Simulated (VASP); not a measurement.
# In (P6_3/mmc) in VASP: further runs

Runs on In. Level: PBEsol. Tasks: single point.

Program: VASP 6.6.1. These are calculated values, not measurements. Logs are shortened: lines on timing, memory, paths and dates and some standing lists are left out, and cuts for length are marked.

**1. The cell of the first run**

Symmetry: P6_3/mmc, No. 194, hexagonal system. Conventional cell: a = 3.441 Å, b = 3.441 Å, c = 11.172 Å, α = 90.00°, β = 90.00°, γ = 120.00°. Within 4.5 Å of In (site symmetry -3m) lie 12 In at 3.43 to 3.44 Å. In (site symmetry -6m2) has 12 In at 3.43 to 3.44 Å within 4.5 Å.

This isn't the form of In at room conditions, which is tetragonal.

**2. Single point, PBEsol (28.64 Å³/atom)**

File INCAR:

```
PREC = Accurate
ENCUT = 520
EDIFF = 1E-6
ISMEAR = -1
SIGMA = 0.1
LREAL = False
LASPH = True
NELM = 100
ALGO = Normal
ISIF = 2
LWAVE = False
LCHARG = False
GGA = PS
NBANDS = 34
```

File KPOINTS:

```
regular mesh
0
Gamma
  12 12 4
```

File POSCAR:

```
In
1.0
    3.4410906605      0.0000000000      0.0000000000
   -1.7205453302      2.9800719288      0.0000000000
    0.0000000000      0.0000000000     11.1724189201
In
4
Direct
    0.0000000000      1.0000000000      0.0000000000
    0.0000000000      1.0000000000      0.5000000000
    0.3333333333      0.6666666667      0.2500000000
    0.6666666667      0.3333333333      0.7500000000
```

Potentials or basis: VASP PAW PBE potentials, release 64 (In_d).

The run is started by

```console
$ cat potpaw_PBE.64/In_d/POTCAR > POTCAR
$ mpirun -np 1 vasp_std > vasp.out
```

OUTCAR:

```text
PREC = Accurate
   ENCUT = 520
   EDIFF = 1E-6
   ISMEAR = -1
   LREAL = False
   LASPH = True
   NELM = 100
   ISIF = 2
   GGA = PS

 ion  position               nearest neighbor table
   1  0.000  0.000  0.000-   3 3.43   4 3.43   4 3.43   3 3.43   4 3.43   3 3.43
   2  0.000  0.000  0.500-   3 3.43   4 3.43   4 3.43   3 3.43   4 3.43   3 3.43
   3  0.333  0.667  0.250-   1 3.43   2 3.43   1 3.43   2 3.43   1 3.43   2 3.43
   4  0.667  0.333  0.750-   1 3.43   2 3.43   1 3.43   2 3.43   1 3.43   2 3.43

  LATTYP: Found a hexagonal cell.
 ALAT       =     3.4410906605
 C/A-ratio  =     3.2467668023

  Lattice vectors:

 A1 = (   3.4410906605,   0.0000000000,   0.0000000000)
 A2 = (  -1.7205453302,   2.9800719288,   0.0000000000)
 A3 = (   0.0000000000,   0.0000000000,  11.1724189201)

Analysis of symmetry for initial positions (statically):
=====================================================================
 Subroutine PRICEL returns:
 Original cell was already a primitive cell.

 Routine SETGRP: Setting up the symmetry group for a
 hexagonal supercell.

 Subroutine GETGRP returns: Found 24 space group operations
 (whereof 12 operations were pure point group operations)
 out of a pool of 24 trial point group operations.

The static configuration has the point symmetry D_3d.
 The point group associated with its full space group is D_6h.

Analysis of symmetry for dynamics (positions and initial velocities):
=====================================================================
 Subroutine PRICEL returns:
 Original cell was already a primitive cell.

 Routine SETGRP: Setting up the symmetry group for a
 hexagonal supercell.

 Subroutine GETGRP returns: Found 24 space group operations
 (whereof 12 operations were pure point group operations)
 out of a pool of 24 trial point group operations.

The dynamic configuration has the point symmetry D_3d.
 The point group associated with its full space group is D_6h.

 Subroutine INISYM returns: Found 24 space group operations
 (whereof 12 operations are pure point group operations),
 and found     1 'primitive' translations

----------------------------------------------------------------------------------------

                                     Primitive cell

  volume of cell :     114.5698

  direct lattice vectors                    reciprocal lattice vectors
     3.441090661  0.000000000  0.000000000     0.290605537  0.167781185  0.000000000
    -1.720545330  2.980071929  0.000000000     0.000000000  0.335562370  0.000000000
     0.000000000  0.000000000 11.172418920     0.000000000  0.000000000  0.089506132

  length of vectors
     3.441090661  3.441090661 11.172418920     0.335562370  0.335562370  0.089506132

  position of ions in fractional coordinates (direct lattice)
     0.000000000  0.000000000  0.000000000
     0.000000000  0.000000000  0.500000000
     0.333333333  0.666666667  0.250000000
     0.666666667  0.333333333  0.750000000

  ion indices of the primitive-cell ions
   primitive index   ion index
                 1           1
                 2           2
                 3           3
                 4           4

----------------------------------------------------------------------------------------

 KPOINTS: regular mesh

Automatic generation of k-mesh.
 Grid dimensions read from file:
 generate k-points for:   12   12    4

 Generating k-lattice:

  Cartesian coordinates                     Fractional coordinates (reciprocal lattice)
     0.024217128  0.013981765  0.000000000     0.083333333 -0.000000000  0.000000000
     0.000000000  0.027963531  0.000000000     0.000000000  0.083333333  0.000000000
     0.000000000  0.000000000  0.022376533     0.000000000  0.000000000  0.250000000

  Length of vectors
     0.027963531  0.027963531  0.022376533

  Shift w.r.t. Gamma in fractional coordinates (k-lattice)
     0.000000000  0.000000000  0.000000000

 Subroutine IBZKPT returns following result:
 ===========================================

 Found     57 irreducible k-points:

 Following reciprocal coordinates:
            Coordinates               Weight
  0.000000  0.000000  0.000000      1.000000
  0.083333  0.000000  0.000000      6.000000
  0.166667  0.000000  0.000000      6.000000
  0.250000  0.000000  0.000000      6.000000
  0.333333  0.000000  0.000000      6.000000
  0.416667  0.000000  0.000000      6.000000
[... 16 lines left out ...]
  0.250000  0.000000  0.250000     12.000000
  0.333333  0.000000  0.250000     12.000000
 [... further k-points ...]
   k-points           NKPTS =     57   k-points in BZ     NKDIM =     57   number of bands    NBANDS=     34
   number of dos      NEDOS =    301   number of ions     NIONS =      4
   total plane-waves  NPLWV =  65856
   dimension x,y,z NGX =    28 NGY =   28 NGZ =   84
   dimension x,y,z NGXF=    56 NGYF=   56 NGZF=  168
   ions per type =               4
   NGX,Y,Z   is equivalent  to a cutoff of  13.53, 13.53, 12.50 a.u.
   NGXF,Y,Z  is equivalent  to a cutoff of  27.05, 27.05, 25.00 a.u.
 SYSTEM =  unknown system
   PREC   = accura    normal or accurate (medium, high low for compatibility)
   ISTART =      0    job   : 0-new  1-cont  2-samecut
   ICHARG =      2    charge: 1-file 2-atom 10-const
   ISPIN  =      1    spin polarized calculation?
   LNONCOLLINEAR =      F non collinear calculations
   LSORBIT =      F    spin-orbit coupling
   LASPH  =      T    aspherical Exc in radial PAW
   ENCUT  =  520.0 eV  38.22 Ry    6.18 a.u.   6.40  6.40 20.77*2*pi/ulx,y,z
   NELM   =    100;   NELMIN=  2; NELMDL= -5     # of ELM steps
   EDIFF  = 0.1E-05   stopping-criterion for ELM
   LREAL  =      F    real-space projection
   EDIFFG = 0.1E-04   stopping-criterion for IOM
   NSW    =      0    number of steps for IOM
   IBRION =     -1    ionic relax: 0-MD 1-quasi-New 2-CG
   NFREE  =      0    steps in history (QN), initial steepest desc. (CG)
   ISIF   =      2    stress and relaxation
   ISYM   =      2    0-nonsym 1-usesym 2-fastsym
   POTIM  = 0.5000    time-step for ionic-motion
   TEBEG  =    0.0;   TEEND  =   0.0 temperature during run
   PSTRESS=    0.0 pullay stress
   NELECT =      52.0000    total number of electrons
   NUPDOWN=      -1.0000    fix difference up-down
   EMIN   =  10.00;   EMAX   =-10.00  energy-range for DOS
   EFERMI =   0.00;   METHOD = LEGACY
   ISMEAR =    -1;   SIGMA  =   0.10  broadening in eV -4-tet -1-fermi 0-gaus
   EFERMI_NEDOS =   21; number of points for ismear=-14 and -15
   IALGO  =     38    algorithm
   IMIX   =      4    mixing-type and parameters
     AMIX     =   0.40;   BMIX     =  1.00
     AMIX_MAG =   1.60;   BMIX_MAG =  1.00
  volume/ion in A,a.u.               =      28.64       193.29
  Fermi-wavevector in a.u.,A,eV,Ry     =   1.258112  2.377487 21.535920  1.582845
  Thomas-Fermi vector in A             =   2.391738
   LORBIT       =      0    0 simple, 1 ext, 2 COOP (PROOUT), +10 PAW based schemes
   GGA     = PS    functional components
   LHFCALC =     F    Hartree Fock is set to
   AEXX    =    0.0000 exact exchange contribution
   IVDW    =     0    specifies the selected vdW correction
   LEPSILON=     F    determine dielectric tensor
   LRPA    =     F    only Hartree local field effects (RPA)
 non-spin polarized calculation
  energy-cutoff  :      520.00
  volume of cell :      114.57
 maximum number of plane-waves:      3118
 NGX is ok and might be reduce to    28

 number of electron      52.0000023 magnetization

 Free energy of the ion-electron system (eV)
  ---------------------------------------------------
  ext. energy  EPLUGINS =         0.00000000
  ---------------------------------------------------
  free energy    TOTEN  =       -11.79758866 eV

  energy without entropy =      -11.73608850  energy(sigma->0) =      -11.76683858

 E-fermi :   6.3396     XC(G=0):  -9.9822

 val. band max:        6.3012309501   @ k =   0.2500   0.1667   0.5000
 cond. band min:       6.3543748134   @ k =   0.2500   0.2500   0.0000
 fundamental gap:      0.0531438634
 Fermi energy:         6.3396187755

 k-point     1 :       0.0000    0.0000    0.0000
  band No.  band energies     occupation
      1      -8.1317      2.00000
      2      -8.1096      2.00000
      3      -8.0921      2.00000
      4      -8.0921      2.00000
      5      -8.0919      2.00000
      6      -8.0832      2.00000
[... 26 lines left out ...]
     33      14.9488      0.00000
     34      15.9194      0.00000

 k-point     2 :       0.0833    0.0000    0.0000
  band No.  band energies     occupation
      1      -8.1254      2.00000
      2      -8.1073      2.00000
      3      -8.1006      2.00000
      4      -8.0925      2.00000
      5      -8.0802      2.00000
      6      -8.0802      2.00000
[... 26 lines left out ...]
     33      14.5063      0.00000
     34      15.1543      0.00000

 k-point     3 :       0.1667    0.0000    0.0000
  band No.  band energies     occupation
      1      -8.1398      2.00000
      2      -8.1199      2.00000
      3      -8.1107      2.00000
      4      -8.0822      2.00000
      5      -8.0773      2.00000
      6      -8.0554      2.00000
[... 26 lines left out ...]
     33      13.6559      0.00000
     34      13.8017      0.00000
[... 704 lines left out ...]
 k-point    23 :       0.2500    0.0000    0.2500
  band No.  band energies     occupation
      1      -8.1726      2.00000
      2      -8.1529      2.00000
      3      -8.1156      2.00000
      4      -8.0867      2.00000
      5      -8.0779      2.00000
      6      -8.0594      2.00000
[... 26 lines left out ...]
     33      12.2391      0.00000
     34      13.5242      0.00000

 k-point    24 :       0.3333    0.0000    0.2500
  band No.  band energies     occupation
      1      -8.2050      2.00000
      2      -8.1774      2.00000
      3      -8.1336      2.00000
      4      -8.1183      2.00000
      5      -8.0981      2.00000
      6      -8.0775      2.00000
[... 26 lines left out ...]
     33      12.0844      0.00000
     34      12.8898      0.00000

 [... further k-points ...]

------------------------ aborting loop because EDIFF is reached ----------------------------------------

  FORCE on cell =-STRESS in cart. coord.  units (eV):
  Direction    XX          YY          ZZ          XY          YZ          ZX
  --------------------------------------------------------------------------------------
  -------------------------------------------------------------------------------------
  Total       -2.7135137     -2.7135137     -2.7025995     -0.0000000     -0.0000000      0.0000000
  in kB      -37.9465708    -37.9465709    -37.7939429     -0.0000000     -0.0000000      0.0000000
  external PRESSURE =     -37.8956949 kB  Pullay stress =       0.0000000 kB

 VOLUME and BASIS-vectors are now :
 -----------------------------------------------------------------------------
  energy-cutoff  :      520.00
  volume of cell :      114.57
      direct lattice vectors                 reciprocal lattice vectors
     3.441090661  0.000000000  0.000000000     0.290605537  0.167781185  0.000000000
    -1.720545330  2.980071929  0.000000000     0.000000000  0.335562370  0.000000000
     0.000000000  0.000000000 11.172418920     0.000000000  0.000000000  0.089506132

 POSITION                                       TOTAL-FORCE (eV/Angst)
 -----------------------------------------------------------------------------------
      0.00000      0.00000      0.00000        -0.000000      0.000000      0.000000
      0.00000      0.00000      5.58621        -0.000000      0.000000      0.000000
     -0.00000      1.98671      2.79310         0.000000     -0.000000     -0.000000
      1.72055      0.99336      8.37931        -0.000000      0.000000     -0.000000
 -----------------------------------------------------------------------------------
    total drift:                                0.000000     -0.000000      0.000000

  FREE ENERGIE OF THE ION-ELECTRON SYSTEM (eV)
  ---------------------------------------------------
  free  energy   TOTEN  =       -11.7975886591 eV

  energy  without entropy=      -11.7360885019  energy(sigma->0) =      -11.76683858
```

It took 3 min on 1 thread of Intel Xeon Platinum 8375C at 2.90GHz (Ice Lake), shared host; peak memory 0.33 GiB.

What came out:

```
Free energy            : -11.7976 eV
Pressure               : -3.8 GPa
Band gap on the k mesh : zero (bands 26 and 27 overlap by 4.45 eV)
```

Levels at points of the mesh, in eV from the Fermi level:
```csv
k point,band 24,band 25,band 26,band 27,band 28,band 29
"(0.00, 0.00, 0.00)",-4.20,-2.96,3.00,3.01,7.70,7.70
"(0.50, 0.00, 0.00)",-2.97,-2.71,-2.46,0.15,0.36,1.40
"(0.00, 0.00, 0.50)",-5.99,-0.53,-0.53,6.98,6.98,7.94
"(0.50, 0.00, 0.50)",-3.68,-1.49,-1.49,-1.10,-1.10,3.31
```

Caveat: the cell stands under tension; the PAW data sets were made with another functional, which shifts forces and pressure a little; spin-orbit coupling is left out, which moves the levels of the heavy elements.

**3. Single point, PBEsol**

This run uses another cell than the first one, of 25.57 Å³/atom.

File INCAR:

```
SYSTEM = In
  PREC = Accurate
  ENCUT = 520
  EDIFF = 1E-7
  ISMEAR = -1
  SIGMA = 0.1
  LREAL = .False.
  LASPH = .True.
  NELM = 60
  ALGO = Normal
  ISIF = 2
  LWAVE = .False.
  LCHARG = .False.
  GGA = PS
  NBANDS = 34
```

File KPOINTS:

```
regular mesh
0
Gamma
  14 14 4
  0 0 0
```

File POSCAR:

```
In
1.0
    3.3135238992      0.0000000000      0.0000000000
   -1.6567619496      2.8695958727      0.0000000000
    0.0000000000      0.0000000000     10.7582393942
In
4
Direct
    0.0000000000      1.0000000000      0.0000000000
    0.0000000000      1.0000000000      0.5000000000
    0.3333333333      0.6666666667      0.2500000000
    0.6666666667      0.3333333333      0.7500000000
```

Potentials or basis: VASP PAW PBE potentials, release 64 (In_d).

The run is started by

```console
$ cat potpaw_PBE.64/In_d/POTCAR > POTCAR
$ mpirun -np 1 vasp_std > vasp.out
```

It took 4.1 min on 1 thread of Intel Xeon Platinum 8375C at 2.90GHz (Ice Lake), shared host; peak memory 0.34 GiB.

It converged, with:

```yaml
Free_energy: -11.9492 eV
Pressure: 0.1 GPa
Band_gap_on_the_k_mesh: zero (bands 26 and 27 overlap by 4.96 eV)
```

Stress tensor (GPa, compression positive):
```
-0.15  0.00  0.00
 0.00 -0.15  0.00
 0.00  0.00  0.49
```

Levels at points of the mesh, in eV from the Fermi level:
| k point | band 22 | band 23 | band 24 | band 25 | band 26 | band 27 | band 28 | band 29 | band 30 | band 31 |
| --- | --- | --- | --- | --- | --- | --- | --- | --- | --- | --- |
| (0.00, 0.00, 0.00) | -8.30 | -8.29 | -4.28 | -3.48 | 3.26 | 3.27 | 8.43 | 8.43 | 9.31 | 9.31 |
| (0.50, 0.00, 0.00) | -4.57 | -3.55 | -3.16 | -3.05 | -2.91 | 0.35 | 0.42 | 1.37 | 2.33 | 4.01 |
| (0.00, 0.00, 0.50) | -9.37 | -6.48 | -6.48 | -0.59 | -0.59 | 7.60 | 7.60 | 8.70 | 8.70 | 8.70 |
| (0.50, 0.00, 0.50) | -4.58 | -4.01 | -4.01 | -1.63 | -1.63 | -1.20 | -1.20 | 3.56 | 3.56 | 4.43 |

Caveat: the PAW data sets were made with another functional, which shifts forces and pressure a little; spin-orbit coupling is left out, which moves the levels of the heavy elements.

The gap in the log of VASP goes by the Fermi energy; the results here count the filled bands.